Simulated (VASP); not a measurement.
# YbSe4 (Pm-3m) in VASP: notebook

The runs below take YbSe4 through single point, relaxation of cell and atoms, with PBE.

Everything below comes from runs of VASP 6.6.1. Logs are shortened: lines on timing, memory, paths and dates and some standing lists are left out, and cuts for length are marked.

## (1) The cell of the first run

Symmetry: Pm-3m, No. 221, cubic system. The conventional cell has a = 5.333 Å, b = 5.333 Å, c = 5.333 Å, α = 90.00°, β = 90.00°, γ = 90.00°. Yb (site symmetry m-3m) has 6 Se at 2.67 Å within 3.5 Å. Within 5.0 Å of Se (site symmetry m-3m) lie 12 Se at 3.77 Å and 8 Yb at 4.62 Å. Se (site symmetry 4/mmm) has 2 Yb at 2.67 Å within 3.5 Å.

## (2) Single point, PBE

INCAR reads:

```
PREC     = Accurate       # precision mode
ENCUT    = 520            # plane-wave cutoff, eV
EDIFF    = 1E-6           # SCF threshold, eV
ISMEAR   = 0              # smearing method
SIGMA    = 0.1            # smearing width, eV
LREAL    = F              # projectors in reciprocal space
LASPH    = T              # aspherical terms in the spheres
NELM     = 100            # most SCF steps
ALGO     = Normal         # electronic algorithm
ISIF     = 2              # what is computed and relaxed
LWAVE    = F              # write WAVECAR
LCHARG   = F              # write CHGCAR
GGA      = PE             # functional
NBANDS   = 32             # bands
```

KPOINTS reads:

```
regular mesh
0
Gamma
  8 8 8
```

POSCAR reads:

```
YbSe4
1.0
    5.3333263243      0.0000000000      0.0000000000
    0.0000000000      5.3333263243      0.0000000000
    0.0000000000      0.0000000000      5.3333263243
Yb Se
1 4
Direct
    0.5000000000      0.5000000000      0.5000000000
    0.0000000000      0.0000000000      0.0000000000
    0.5000000000      0.5000000000      0.0000000000
    0.5000000000      0.0000000000      0.5000000000
    0.0000000000      0.5000000000      0.5000000000
```

Potentials or basis: VASP PAW PBE potentials, release 64 (Yb, Se).

On the command line:

```console
cat potpaw_PBE.64/Yb/POTCAR potpaw_PBE.64/Se/POTCAR > POTCAR
mpirun -np 1 vasp_std > vasp.out
```

OUTCAR:

```text
PREC = Accurate
   ENCUT = 520
   EDIFF = 1E-6
   ISMEAR = 0
   LREAL = F
   LASPH = T
   NELM = 100
   ISIF = 2
   GGA = PE

 ion  position               nearest neighbor table
   1  0.500  0.500  0.500-   3 2.67   4 2.67   5 2.67   3 2.67   4 2.67   5 2.67
   2  0.000  0.000  0.000-
   3  0.500  0.500  0.000-   1 2.67   1 2.67
   4  0.500  0.000  0.500-   1 2.67   1 2.67
   5  0.000  0.500  0.500-   1 2.67   1 2.67

  LATTYP: Found a simple cubic cell.
 ALAT       =     5.3333263243

  Lattice vectors:

 A1 = (   5.3333263243,   0.0000000000,   0.0000000000)
 A2 = (   0.0000000000,   5.3333263243,   0.0000000000)
 A3 = (   0.0000000000,   0.0000000000,   5.3333263243)

Analysis of symmetry for initial positions (statically):
=====================================================================
 Subroutine PRICEL returns:
 Original cell was already a primitive cell.

 Routine SETGRP: Setting up the symmetry group for a
 simple cubic supercell.

 Subroutine GETGRP returns: Found 48 space group operations
 (whereof 48 operations were pure point group operations)
 out of a pool of 48 trial point group operations.

The static configuration has the point symmetry O_h .

Analysis of symmetry for dynamics (positions and initial velocities):
=====================================================================
 Subroutine PRICEL returns:
 Original cell was already a primitive cell.

 Routine SETGRP: Setting up the symmetry group for a
 simple cubic supercell.

 Subroutine GETGRP returns: Found 48 space group operations
 (whereof 48 operations were pure point group operations)
 out of a pool of 48 trial point group operations.

The dynamic configuration has the point symmetry O_h .

 Subroutine INISYM returns: Found 48 space group operations
 (whereof 48 operations are pure point group operations),
 and found     1 'primitive' translations

----------------------------------------------------------------------------------------

                                     Primitive cell

  volume of cell :     151.7031

  direct lattice vectors                    reciprocal lattice vectors
     5.333326324  0.000000000  0.000000000     0.187500246  0.000000000  0.000000000
     0.000000000  5.333326324  0.000000000     0.000000000  0.187500246  0.000000000
     0.000000000  0.000000000  5.333326324     0.000000000  0.000000000  0.187500246

  length of vectors
     5.333326324  5.333326324  5.333326324     0.187500246  0.187500246  0.187500246

  position of ions in fractional coordinates (direct lattice)
     0.500000000  0.500000000  0.500000000
     0.000000000  0.000000000  0.000000000
     0.500000000  0.500000000  0.000000000
     0.500000000  0.000000000  0.500000000
     0.000000000  0.500000000  0.500000000

  ion indices of the primitive-cell ions
   primitive index   ion index
                 1           1
                 2           2
                 3           3
                 4           4
                 5           5

----------------------------------------------------------------------------------------

 KPOINTS: regular mesh

Automatic generation of k-mesh.
 Grid dimensions read from file:
 generate k-points for:    8    8    8

 Generating k-lattice:

  Cartesian coordinates                     Fractional coordinates (reciprocal lattice)
     0.023437531  0.000000000  0.000000000     0.125000000  0.000000000  0.000000000
     0.000000000  0.023437531  0.000000000     0.000000000  0.125000000  0.000000000
     0.000000000  0.000000000  0.023437531     0.000000000  0.000000000  0.125000000

  Length of vectors
     0.023437531  0.023437531  0.023437531

  Shift w.r.t. Gamma in fractional coordinates (k-lattice)
     0.000000000  0.000000000  0.000000000

 Subroutine IBZKPT returns following result:
 ===========================================

 Found     35 irreducible k-points:

 Following reciprocal coordinates:
            Coordinates               Weight
  0.000000  0.000000  0.000000      1.000000
  0.125000  0.000000  0.000000      6.000000
  0.250000  0.000000  0.000000      6.000000
  0.375000  0.000000  0.000000      6.000000
  0.500000  0.000000  0.000000      3.000000
  0.125000  0.125000  0.000000     12.000000
[... 16 lines left out ...]
  0.375000  0.375000  0.125000     24.000000
  0.500000  0.375000  0.125000     24.000000
 [... further k-points ...]
   k-points           NKPTS =     35   k-points in BZ     NKDIM =     35   number of bands    NBANDS=     32
   number of dos      NEDOS =    301   number of ions     NIONS =      5
   total plane-waves  NPLWV =  64000
   dimension x,y,z NGX =    40 NGY =   40 NGZ =   40
   dimension x,y,z NGXF=    80 NGYF=   80 NGZF=   80
   ions per type =               1   4
   NGX,Y,Z   is equivalent  to a cutoff of  12.47, 12.47, 12.47 a.u.
   NGXF,Y,Z  is equivalent  to a cutoff of  24.94, 24.94, 24.94 a.u.
 SYSTEM =  unknown system
   PREC   = accura    normal or accurate (medium, high low for compatibility)
   ISTART =      0    job   : 0-new  1-cont  2-samecut
   ICHARG =      2    charge: 1-file 2-atom 10-const
   ISPIN  =      1    spin polarized calculation?
   LNONCOLLINEAR =      F non collinear calculations
   LSORBIT =      F    spin-orbit coupling
   LASPH  =      T    aspherical Exc in radial PAW
   ENCUT  =  520.0 eV  38.22 Ry    6.18 a.u.   9.92  9.92  9.92*2*pi/ulx,y,z
   NELM   =    100;   NELMIN=  2; NELMDL= -5     # of ELM steps
   EDIFF  = 0.1E-05   stopping-criterion for ELM
   LREAL  =      F    real-space projection
   EDIFFG = 0.1E-04   stopping-criterion for IOM
   NSW    =      0    number of steps for IOM
   IBRION =     -1    ionic relax: 0-MD 1-quasi-New 2-CG
   NFREE  =      0    steps in history (QN), initial steepest desc. (CG)
   ISIF   =      2    stress and relaxation
   ISYM   =      2    0-nonsym 1-usesym 2-fastsym
   POTIM  = 0.5000    time-step for ionic-motion
   TEBEG  =    0.0;   TEEND  =   0.0 temperature during run
   PSTRESS=    0.0 pullay stress
   NELECT =      48.0000    total number of electrons
   NUPDOWN=      -1.0000    fix difference up-down
   EMIN   =  10.00;   EMAX   =-10.00  energy-range for DOS
   EFERMI =   0.00;   METHOD = LEGACY
   ISMEAR =     0;   SIGMA  =   0.10  broadening in eV -4-tet -1-fermi 0-gaus
   EFERMI_NEDOS =   21; number of points for ismear=-14 and -15
   IALGO  =     38    algorithm
   IMIX   =      4    mixing-type and parameters
     AMIX     =   0.40;   BMIX     =  1.00
     AMIX_MAG =   1.60;   BMIX_MAG =  1.00
  volume/ion in A,a.u.               =      30.34       204.75
  Fermi-wavevector in a.u.,A,eV,Ry     =   1.115554  2.108091 16.931902  1.244460
  Thomas-Fermi vector in A             =   2.252159
   LORBIT       =      0    0 simple, 1 ext, 2 COOP (PROOUT), +10 PAW based schemes
   GGA     = PE    functional components
   LHFCALC =     F    Hartree Fock is set to
   AEXX    =    0.0000 exact exchange contribution
   IVDW    =     0    specifies the selected vdW correction
   LEPSILON=     F    determine dielectric tensor
   LRPA    =     F    only Hartree local field effects (RPA)
 non-spin polarized calculation
 Gauss-broadening in eV      SIGMA  =   0.10
  energy-cutoff  :      520.00
  volume of cell :      151.70
 maximum number of plane-waves:      4116
 NGX is ok and might be reduce to    40
   NGX = 19   NGY = 19   NGZ = 19

 number of electron      48.0000020 magnetization

 Free energy of the ion-electron system (eV)
  ---------------------------------------------------
  ext. energy  EPLUGINS =         0.00000000
  ---------------------------------------------------
  free energy    TOTEN  =       -16.82038310 eV

  energy without entropy =      -16.76696536  energy(sigma->0) =      -16.79367423

 E-fermi :   0.7966     XC(G=0):  -8.8268

 val. band max:        0.7904959507   @ k =   0.5000   0.2500   0.1250
 cond. band min:       0.7966043033   @ k =   0.5000   0.1250   0.1250
 fundamental gap:      0.0061083526
 Fermi energy:         0.7965608429

 k-point     1 :       0.0000    0.0000    0.0000
  band No.  band energies     occupation
      1     -50.1963      2.00000
      2     -22.4424      2.00000
      3     -22.4424      2.00000
      4     -22.4424      2.00000
      5     -11.8594      2.00000
      6     -10.8727      2.00000
[... 24 lines left out ...]
     31       6.4145      0.00000
     32       6.6840      0.00000

 k-point     2 :       0.1250    0.0000    0.0000
  band No.  band energies     occupation
      1     -50.1964      2.00000
      2     -22.4460      2.00000
      3     -22.4422      2.00000
      4     -22.4422      2.00000
      5     -11.8132      2.00000
      6     -10.8712      2.00000
[... 24 lines left out ...]
     31       6.5673      0.00000
     32       6.7749      0.00000

 k-point     3 :       0.2500    0.0000    0.0000
  band No.  band energies     occupation
      1     -50.1964      2.00000
      2     -22.4549      2.00000
      3     -22.4420      2.00000
      4     -22.4420      2.00000
      5     -11.6900      2.00000
      6     -10.8885      2.00000
[... 24 lines left out ...]
     31       6.6293      0.00000
     32       6.8363      0.00000

 k-point     4 :       0.3750    0.0000    0.0000
  band No.  band energies     occupation
      1     -50.1964      2.00000
      2     -22.4638      2.00000
      3     -22.4417      2.00000
      4     -22.4417      2.00000
      5     -11.5344      2.00000
      6     -10.9760      2.00000
[... 24 lines left out ...]
     31       6.6504      0.00000
     32       6.8553      0.00000

 k-point     5 :       0.5000    0.0000    0.0000
  band No.  band energies     occupation
      1     -50.1964      2.00000
      2     -22.4675      2.00000
      3     -22.4416      2.00000
      4     -22.4416      2.00000
      5     -11.4456      2.00000
      6     -11.0441      2.00000
[... 584 lines left out ...]
     31       7.3320      0.00000
     32       8.5542      0.00000

 k-point    22 :       0.5000    0.2500    0.1250
  band No.  band energies     occupation
      1     -50.1964      2.00000
      2     -22.4669      2.00000
      3     -22.4540      2.00000
      4     -22.4449      2.00000
      5     -11.2462      2.00000
      6     -10.9405      2.00000
[... 24 lines left out ...]
     31       7.2912      0.00000
     32       8.3760      0.00000

 k-point    23 :       0.3750    0.3750    0.1250
  band No.  band energies     occupation
      1     -50.1964      2.00000
      2     -22.4630      2.00000
      3     -22.4629      2.00000
      4     -22.4447      2.00000
      5     -11.2029      2.00000
      6     -10.8648      2.00000
[... 24 lines left out ...]
     31       7.3019      0.00000
     32       8.7875      0.00000

 k-point    24 :       0.5000    0.3750    0.1250
  band No.  band energies     occupation
      1     -50.1964      2.00000
      2     -22.4666      2.00000
      3     -22.4628      2.00000
      4     -22.4446      2.00000
      5     -11.1413      2.00000
      6     -10.8516      2.00000
[... 24 lines left out ...]
     31       7.2515      0.00000
     32       8.7760      0.00000

 [... further k-points ...]
[... 5 lines left out ...]
  --------------------------------------------------------------------------------------
  -------------------------------------------------------------------------------------
  Total        0.3826824      0.3826824      0.3826824     -0.0000000     -0.0000000      0.0000000
  in kB        4.0416114      4.0416114      4.0416114     -0.0000000     -0.0000000      0.0000000
  external PRESSURE =       4.0416114 kB  Pullay stress =       0.0000000 kB

 VOLUME and BASIS-vectors are now :
 -----------------------------------------------------------------------------
  energy-cutoff  :      520.00
  volume of cell :      151.70
      direct lattice vectors                 reciprocal lattice vectors
     5.333326324  0.000000000  0.000000000     0.187500246  0.000000000  0.000000000
     0.000000000  5.333326324  0.000000000     0.000000000  0.187500246  0.000000000
     0.000000000  0.000000000  5.333326324     0.000000000  0.000000000  0.187500246

 POSITION                                       TOTAL-FORCE (eV/Angst)
 -----------------------------------------------------------------------------------
      2.66666      2.66666      2.66666         0.000000      0.000000      0.000000
      0.00000      0.00000      0.00000         0.000000      0.000000      0.000000
      2.66666      2.66666      0.00000         0.000000      0.000000      0.000000
      2.66666      0.00000      2.66666         0.000000      0.000000      0.000000
      0.00000      2.66666      2.66666         0.000000      0.000000      0.000000
 -----------------------------------------------------------------------------------
    total drift:                               -0.000000      0.000000     -0.000000

  FREE ENERGIE OF THE ION-ELECTRON SYSTEM (eV)
  ---------------------------------------------------
  free  energy   TOTEN  =       -16.8203830952 eV

  energy  without entropy=      -16.7669653566  energy(sigma->0) =      -16.79367423
```

Run time: 6.3 min. Hardware: 1 thread of Intel Xeon Platinum 8488C (Sapphire Rapids), shared host; peak memory 0.37 GiB.

Results:

```yaml
Free_energy: -16.8204 eV
Pressure: 0.4 GPa
Band_gap_on_the_k_mesh: zero (band 24 reaches 1.11 eV, above the bottom of band 25 at 0.68 eV)
```

Caveat: spin-orbit coupling is left out, which moves the levels of the heavy elements; without U or exact exchange the f levels are misplaced, which can close gaps and shift moments and volumes.

## (3) Relaxation of cell and atoms, PBE

This run uses another cell than the first one, of 27.73 Å³/atom, 0.914 times its volume.

INCAR reads:

```
  PREC = Accurate
  ENCUT = 600
  EDIFF = 1E-6
  ISMEAR = 0
  SIGMA = 0.1
  LREAL = False
  LASPH = True
  NELM = 100
  ALGO = Normal
  ISIF = 3
  LWAVE = False
  LCHARG = False
  GGA = PE
  IBRION = 2
  NSW = 100
  EDIFFG = -0.01
```

KPOINTS is that of step 2.

POSCAR: that of step 2 with these lines changed.

```diff
@@ -2,5 +2,5 @@
 1.0
-    5.3333263243      0.0000000000      0.0000000000
-    0.0000000000      5.3333263243      0.0000000000
-    0.0000000000      0.0000000000      5.3333263243
+    5.1759883600      0.0000000000      0.0000000000
+    0.0000000000      5.1759883600      0.0000000000
+    0.0000000000      0.0000000000      5.1759883600
 Yb Se
```

Potentials or basis: VASP PAW PBE potentials, release 64 (Yb, Se).

On the command line:

```console
cat potpaw_PBE.64/Yb/POTCAR potpaw_PBE.64/Se/POTCAR > POTCAR
mpirun -np 1 vasp_std > vasp.out
```

Wall time 64 min (1 thread of Intel Xeon Platinum 8488C (Sapphire Rapids), shared host); peak memory 0.41 GiB.

It converged, with:

- Free energy: -16.8191 eV
- Relaxed volume: 30.64 Å³/atom
- Relaxed cell: a = 5.351 Å, b = 5.351 Å, c = 5.351 Å, α = 90.00°, β = 90.00°, γ = 90.00°
- Space group after relaxing (to 0.05 Å): Pm-3m (No. 221)
- Energy gained by relaxing: 31.5 meV/atom
- Ionic steps: 7
- Pressure after relaxing: 0.0 GPa
- Band gap on the k mesh: zero (band 24 reaches 1.04 eV, above the bottom of band 25 at 0.62 eV)

The path:
| step | energy change (eV) | largest force (eV/Å) | pressure (GPa) | volume (Å³) |
| --- | --- | --- | --- | --- |
| 1 | 0.0000 | 0.0000 | 4.46 | 138.67 |
| 2 | -0.1532 | 0.0000 | -0.59 | 154.74 |
| 3 | -1.6818 | 0.0000 | 471.76 | 151.69 |
| 4 | -0.1544 | 0.0000 | -0.44 | 154.41 |
| 5 | -0.1567 | 0.0000 | -0.13 | 153.49 |
| 6 | -0.1579 | 0.0000 | 0.60 | 152.59 |
| 7 | -0.1573 | 0.0000 | 0.04 | 153.18 |

Final structure:
```
CELL_PARAMETERS angstrom
5.35061 0.00000 0.00000
0.00000 5.35061 0.00000
0.00000 0.00000 5.35061
ATOMIC_POSITIONS crystal
Yb 0.50000 0.50000 0.50000
Se 0.00000 0.00000 0.00000
Se 0.50000 0.50000 0.00000
Se 0.50000 0.00000 0.50000
Se 0.00000 0.50000 0.50000
```

Levels at points of the mesh, in eV from the Fermi level:
| k point | band 22 | band 23 | band 24 | band 25 | band 26 | band 27 |
| --- | --- | --- | --- | --- | --- | --- |
| (0.00, 0.00, 0.00) | -0.16 | -0.16 | -0.16 | 0.93 | 0.93 | 0.93 |
| (0.50, 0.00, 0.00) | -0.45 | -0.29 | 0.04 | 0.04 | 0.30 | 0.30 |
| (0.50, 0.50, 0.00) | -0.57 | -0.48 | -0.35 | 0.42 | 0.51 | 0.51 |
| (0.50, 0.50, 0.50) | 0.31 | 0.31 | 0.31 | 0.44 | 0.44 | 0.44 |

Caveat: spin-orbit coupling is left out, which moves the levels of the heavy elements; without U or exact exchange the f levels are misplaced, which can close gaps and shift moments and volumes. With open d or f shells a metallic result of PBE can be an artefact of self-interaction; +U or a hybrid may open a gap.
